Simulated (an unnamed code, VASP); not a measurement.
# Two plane-wave programs on MgSi

```xyz
2
Lattice="2.9121 -0.0222 -0.0116 -0.0222 2.9116 -0.0009 -0.0164 -0.0013 4.0669" Properties=species:S:1:pos:R:3 pbc="T T T"
Mg    0.1483    2.8473    4.0313
Si    1.5054    1.4337    1.9474
```

Alike in both runs: task single point; functional PBEsol; k mesh 7 × 7 × 5; no spin polarisation.

|  | VASP | unnamed code |
| --- | --- | --- |
| version | VASP 6.6.1 | unnamed code |
| potentials or method | VASP PAW PBE potentials, release 64 (Mg, Si), cutoff 520 eV | plane waves, PAW |
| occupations | methfessel-paxton of order 1, width 0.1 eV | cold, width 0.1 eV |
| valence electrons in the cell | 6 | 14 |

```tsv
	VASP	unnamed code	unnamed code less VASP
pressure (GPa)	-1.3	-1.3	+0.03
traceless stress, the component that is largest in VASP (GPa)	3.10	3.02	-0.086
rms of the force components (eV/Å)	0.181	0.180	-0.0009
```

VASP's potentials were made for PBE, not for PBEsol. Atom by atom the forces differ by 0.001 eV/Å (rms over components). VASP's potentials hold 6 valence electrons a cell and the unnamed code's 14, so a difference there can come from the potentials and not from the codes. The unnamed code's warnings: stress scf threshold loose.
